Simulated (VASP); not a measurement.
# BeTe (F-43m) in VASP: settings compared, part 3 of 3

VASP 6.6.1. Earlier steps stand in the parts before.

### 4 Single point, r2SCAN

POSCAR reads:

```
BeTe
1.0
    0.0000000000      2.8286236224      2.8286236224
    2.8286236224      0.0000000000      2.8286236224
    2.8286236224      2.8286236224      0.0000000000
Be Te
1 1
Direct
    0.0000000000      0.0000000000      0.0000000000
    0.2500000000      0.2500000000      0.2500000000
```

INCAR.step1 reads:

```
PREC     = Accurate       # precision mode
ENCUT    = 660            # plane-wave cutoff, eV
ISMEAR   = 0              # smearing method
SIGMA    = 0.01           # smearing width, eV
LREAL    = False          # projectors in reciprocal space
LASPH    = True           # aspherical terms in the spheres
NELM     = 120            # most SCF steps
NBANDS   = 11             # bands
GGA      = PE             # functional
ALGO     = Normal         # electronic algorithm
EDIFF    = 1E-5           # SCF threshold, eV
LWAVE    = True           # write WAVECAR
LCHARG   = False          # write CHGCAR
GGA_COMPAT= False
```

INCAR.step2 reads:

```
PREC     = Accurate       # precision mode
ENCUT    = 660            # plane-wave cutoff, eV
EDIFF    = 1E-6           # SCF threshold, eV
ISMEAR   = 0              # smearing method
SIGMA    = 0.01           # smearing width, eV
LREAL    = False          # projectors in reciprocal space
LASPH    = True           # aspherical terms in the spheres
NELM     = 120            # most SCF steps
ALGO     = Normal         # electronic algorithm
ISIF     = 2              # what is computed and relaxed
LWAVE    = False          # write WAVECAR
LCHARG   = False          # write CHGCAR
METAGGA  = R2SCAN         # meta-GGA
LMIXTAU  = True         
NBANDS   = 11             # bands
ISTART   = 1            
GGA_COMPAT= False
```

KPOINTS reads:

```
regular mesh
0
Gamma
  4 4 4
```

Potentials or basis: VASP PAW PBE potentials, release 64 (Be, Te).

Command:

```
> cat potpaw_PBE.64/Be/POTCAR potpaw_PBE.64/Te/POTCAR > POTCAR
> cp INCAR.step1 INCAR
> mpirun -np 1 vasp_std > vasp.out
> cp INCAR.step2 INCAR
> mpirun -np 1 vasp_std > vasp.out
```

OUTCAR:

```text
PREC = Accurate
   ENCUT = 660
   EDIFF = 1E-6
   ISMEAR = 0
   LREAL = False
   LASPH = True
   NELM = 120
   ISIF = 2
   METAGGA = R2SCAN
   ISTART = 1

 ion  position               nearest neighbor table
   1  0.000  0.000  0.000-   2 2.45   2 2.45   2 2.45   2 2.45
   2  0.250  0.250  0.250-   1 2.45   1 2.45   1 2.45   1 2.45

  LATTYP: Found a face centered cubic cell.
 ALAT       =     5.6572472448

  Lattice vectors:

 A1 = (   0.0000000000,   2.8286236224,   2.8286236224)
 A2 = (   2.8286236224,   0.0000000000,   2.8286236224)
 A3 = (   2.8286236224,   2.8286236224,   0.0000000000)

Analysis of symmetry for initial positions (statically):
=====================================================================
 Subroutine PRICEL returns:
 Original cell was already a primitive cell.

 Routine SETGRP: Setting up the symmetry group for a
 face centered cubic supercell.

 Subroutine GETGRP returns: Found 24 space group operations
 (whereof 24 operations were pure point group operations)
 out of a pool of 48 trial point group operations.

The static configuration has the point symmetry T_d .

Analysis of symmetry for dynamics (positions and initial velocities):
=====================================================================
 Subroutine PRICEL returns:
 Original cell was already a primitive cell.

 Routine SETGRP: Setting up the symmetry group for a
 face centered cubic supercell.

 Subroutine GETGRP returns: Found 24 space group operations
 (whereof 24 operations were pure point group operations)
 out of a pool of 48 trial point group operations.

The dynamic configuration has the point symmetry T_d .

 Subroutine INISYM returns: Found 24 space group operations
 (whereof 24 operations are pure point group operations),
 and found     1 'primitive' translations

----------------------------------------------------------------------------------------

                                     Primitive cell

[... 100 lines left out ...]
   AEXX    =    0.0000 exact exchange contribution
   IVDW    =     0    specifies the selected vdW correction
   LEPSILON=     F    determine dielectric tensor
   LRPA    =     F    only Hartree local field effects (RPA)
 non-spin polarized calculation
 Gauss-broadening in eV      SIGMA  =   0.01
  energy-cutoff  :      660.00
  volume of cell :       45.26
 maximum number of plane-waves:      1807
 NGX is ok and might be reduce to    36
   NGX = 17   NGY = 17   NGZ = 17

 number of electron       8.0000000 magnetization

 Free energy of the ion-electron system (eV)
  ---------------------------------------------------
  ext. energy  EPLUGINS =         0.00000000
  ---------------------------------------------------
  free energy    TOTEN  =       -30.61305554 eV

  energy without entropy =      -30.61305554  energy(sigma->0) =      -30.61305554

 E-fermi :   4.8676     XC(G=0):  -9.4096

 val. band max:        4.8045569362   @ k =   0.0000   0.0000   0.0000
 cond. band min:       7.1645630717   @ k =   0.5000   0.5000   0.0000
 fundamental gap:      2.3600061355
 Fermi energy:         4.8676083829

 k-point     1 :       0.0000    0.0000    0.0000
  band No.  band energies     occupation
      1      -7.8850      2.00000
      2       4.8046      2.00000
      3       4.8046      2.00000
      4       4.8046      2.00000
      5       8.8289      0.00000
      6       8.8289      0.00000
      7       8.8289      0.00000
      8       9.2121      0.00000
      9      13.8019      0.00000
     10      15.5172      0.00000
     11      15.5172      0.00000
[... 85 lines left out ...]
 k-point     8 :      -0.2500    0.5000    0.2500
  band No.  band energies     occupation
      1      -5.9194      2.00000
      2       0.0677      2.00000
      3       1.0513      2.00000
      4       1.5627      2.00000
      5      10.4621      0.00000
      6      10.8709      0.00000
      7      10.9907      0.00000
      8      11.4024      0.00000
      9      16.4054      0.00000
     10      17.3538      0.00000
     11      18.4020      0.00000

------------------------ aborting loop because EDIFF is reached ----------------------------------------

  FORCE on cell =-STRESS in cart. coord.  units (eV):
  Direction    XX          YY          ZZ          XY          YZ          ZX
  --------------------------------------------------------------------------------------
  -------------------------------------------------------------------------------------
  Total        0.1711228      0.1711228      0.1711228      0.0000000      0.0000000      0.0000000
  in kB        6.0570765      6.0570765      6.0570765      0.0000000      0.0000000      0.0000000
  external PRESSURE =       6.0570765 kB  Pullay stress =       0.0000000 kB

 VOLUME and BASIS-vectors are now :
 -----------------------------------------------------------------------------
  energy-cutoff  :      660.00
  volume of cell :       45.26
      direct lattice vectors                 reciprocal lattice vectors
     0.000000000  2.828623622  2.828623622    -0.176764415  0.176764415  0.176764415
     2.828623622  0.000000000  2.828623622     0.176764415 -0.176764415  0.176764415
     2.828623622  2.828623622  0.000000000     0.176764415  0.176764415 -0.176764415

 POSITION                                       TOTAL-FORCE (eV/Angst)
 -----------------------------------------------------------------------------------
      0.00000      0.00000      0.00000         0.000000      0.000000      0.000000
      1.41431      1.41431      1.41431        -0.000000     -0.000000     -0.000000
 -----------------------------------------------------------------------------------
    total drift:                                0.000000      0.000000      0.000000

  FREE ENERGIE OF THE ION-ELECTRON SYSTEM (eV)
  ---------------------------------------------------
  free  energy   TOTEN  =       -30.6130555442 eV

  energy  without entropy=      -30.6130555442  energy(sigma->0) =      -30.61305554
```

OUTCAR.step1:

```text
PREC = Accurate
   ENCUT = 660
   ISMEAR = 0
   LREAL = False
   LASPH = True
[... 315 lines left out ...]
      0.00000      0.00000      0.00000        -0.000000     -0.000000     -0.000000
      1.41431      1.41431      1.41431         0.000000      0.000000      0.000000
 -----------------------------------------------------------------------------------
    total drift:                                0.000000      0.000000      0.000000

  FREE ENERGIE OF THE ION-ELECTRON SYSTEM (eV)
  ---------------------------------------------------
  free  energy   TOTEN  =        -7.5472988214 eV

  energy  without entropy=       -7.5472988214  energy(sigma->0) =       -7.54729882
```

OSZICAR.step1:

```text
N       E                     dE             d eps       ncg     rms          rms(c)
DAV:   1     0.214347898414E+02    0.21435E+02   -0.37366E+03   176   0.702E+02
DAV:   2    -0.633688922935E+01   -0.27772E+02   -0.26769E+02   213   0.104E+02
DAV:   3    -0.765492208074E+01   -0.13180E+01   -0.13157E+01   248   0.238E+01
DAV:   4    -0.767196996853E+01   -0.17048E-01   -0.17044E-01   209   0.284E+00
DAV:   5    -0.767236332349E+01   -0.39335E-03   -0.39334E-03   228   0.453E-01    0.394E+00
DAV:   6    -0.757580736284E+01    0.96556E-01   -0.10743E-01   212   0.136E+00    0.239E+00
DAV:   7    -0.754600205685E+01    0.29805E-01   -0.99762E-02   194   0.140E+00    0.453E-01
DAV:   8    -0.754694527130E+01   -0.94321E-03   -0.61660E-03   206   0.460E-01    0.695E-02
DAV:   9    -0.754722637949E+01   -0.28111E-03   -0.33872E-04   214   0.110E-01    0.301E-02
DAV:  10    -0.754729612360E+01   -0.69744E-04   -0.85846E-05   205   0.481E-02    0.149E-02
DAV:  11    -0.754729882142E+01   -0.26978E-05   -0.25671E-06   174   0.100E-02
   1 F= -.75472988E+01 E0= -.75472988E+01  d E =-.353219E-63
```

Wall time 40 s (1 thread of AMD EPYC 7R13 (Zen 3), shared host); peak memory 0.19 GiB.

Results:

```yaml
Free_energy: -30.6131 eV
Pressure: 0.6 GPa
Band_gap_on_the_k_mesh: 2.36 eV, indirect (least direct gap 4.02 eV)
```

Caveat: the k points lie up to 0.48 Å⁻¹ apart; the PAW data sets were made with another functional, which shifts forces and pressure a little; spin-orbit coupling is left out, which moves the levels of the heavy elements. A k mesh can miss the band edges.

### 5 Overview

```csv
level,potentials or basis,k mesh,cutoff (eV),gap on the mesh (eV),pressure (GPa)
LDA,"VASP PAW LDA potentials, release 64 (Be, Te)",2 × 2 × 2,600,1.71,4.2
PBEsol,"VASP PAW PBE potentials, release 64 (Be, Te)",4 × 4 × 4,600,1.87,-0.9
r2SCAN,"VASP PAW PBE potentials, release 64 (Be, Te)",4 × 4 × 4,660,2.36,0.6
```

Alike in all rows: task single point; no spin polarisation; cell as given; smearing gaussian 0.01 eV.

Caveats: all runs use coarse meshes; spin-orbit coupling is left out, which moves the levels of the heavy elements; the PAW data sets were made with another functional, which shifts forces and pressure a little (some runs).

Total energies depend on the potentials used, so only differences within one code and one set of settings carry meaning.
